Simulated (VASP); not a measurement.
Here is a VASP 6.6.1 calculation.

The input INCAR:

```
  ALGO = Normal
  EDIFF = 1E-6
  ENCUT = 520
  GGA = PE
  ISIF = 2
  ISMEAR = -1
  KPAR = 4
  LASPH = T
  LCHARG = F
  LREAL = Auto
  LWAVE = F
  NBANDS = 166
  NELM = 80
  PREC = Accurate
  SIGMA = 0.01
```

Contents of KPOINTS:

```
k-points
0
Gamma
  3 3 2
```

File POSCAR:

```
Cd16Se15O
1.0
    8.6000000000      0.0000000000      0.0000000000
   -4.3000000000      7.4478184726      0.0000000000
    0.0000000000      0.0000000000     14.0400000000
Cd O Se
16 1 15
Direct
    0.1666666667      0.3333333333      0.0299945409
    0.1666666667      0.3333333333      0.5068283092
    0.1636059075      0.8318029537      0.0043166800
    0.1712789595      0.8356394797      0.4971448240
    0.6681970463      0.3363940925      0.0043166800
    0.6643605203      0.3287210405      0.4971448240
    0.6681970463      0.8318029537      0.0043166800
    0.6643605203      0.8356394797      0.4971448240
    0.3133980363      0.1866019637      0.2418008414
    0.3330992752      0.1669007248      0.7584139075
    0.3133980363      0.6267960726      0.2418008414
    0.3330992752      0.6661985504      0.7584139075
    0.8732039274      0.1866019637      0.2418008414
    0.8338014496      0.1669007248      0.7584139075
    0.8333333333      0.6666666667      0.2499768963
    0.8333333333      0.6666666667      0.7456330211
    0.1666666667      0.3333333333      0.1913324123
    0.1666666667      0.3333333333      0.6939041418
    0.1708153302      0.8354076651      0.1923835347
    0.1721016326      0.8360508163      0.6879853746
    0.6645923349      0.3291846698      0.1923835347
    0.6639491837      0.3278983674      0.6879853746
    0.6645923349      0.8354076651      0.1923835347
    0.6639491837      0.8360508163      0.6879853746
    0.3297800393      0.1702199607      0.4320557072
    0.3290638814      0.1709361186      0.9483029904
    0.3297800393      0.6595600786      0.4320557072
    0.3290638814      0.6581277628      0.9483029904
    0.8404399214      0.1702199607      0.4320557072
    0.8418722372      0.1709361186      0.9483029904
    0.8333333333      0.6666666667      0.4399483895
    0.8333333333      0.6666666667      0.9351707097
```

Potentials or basis: VASP PAW PBE potentials, release 64 (Cd, O, Se).

Command:

```console
$ cat potpaw_PBE.64/Cd/POTCAR potpaw_PBE.64/O/POTCAR potpaw_PBE.64/Se/POTCAR > POTCAR
$ mpirun -np 4 vasp_std > vasp.out
```

Task: What does it give for the largest force?

Result: 0.040 eV/Å.

Task: Estimate the band gap on the k mesh.

Result: 0.26 eV.

Task: Predict the pressure.

Result: 1.4 GPa.

Forces on the atoms (eV/Å):
```
Cd   0.000  0.000 -0.040
Cd   0.000  0.000  0.012
Cd  -0.005 -0.003 -0.009
Cd   0.007  0.004  0.002
Cd   0.000  0.006 -0.009
Cd   0.000 -0.008  0.002
Cd   0.005 -0.003 -0.009
Cd  -0.007  0.004  0.002
Cd   0.019 -0.011  0.006
Cd   0.000  0.000  0.005
Cd   0.000  0.022  0.006
Cd   0.000  0.000  0.005
Cd  -0.019 -0.011  0.006
Cd   0.000  0.000  0.005
Cd   0.000  0.000  0.009
Cd   0.000  0.000 -0.008
O    0.000  0.000  0.022
Se   0.000  0.000 -0.011
Se   0.012  0.007  0.015
Se  -0.005 -0.003 -0.004
Se   0.000 -0.014  0.015
Se   0.000  0.006 -0.004
Se  -0.012  0.007  0.015
Se   0.005 -0.003 -0.004
Se  -0.002  0.001 -0.012
Se  -0.006  0.004  0.000
Se   0.000 -0.002 -0.012
Se   0.000 -0.007  0.000
Se   0.002  0.001 -0.012
Se   0.006  0.004  0.000
Se   0.000  0.000 -0.003
Se   0.000  0.000  0.010
```

Caveat: semilocal functionals underestimate gaps, and a narrow one can read as zero.

Run time: the PBE single point behind this (32 atoms in its input) took 23 min on 4 MPI ranks of virtual AMD Turin. The host was shared with other jobs, which can slow a run.
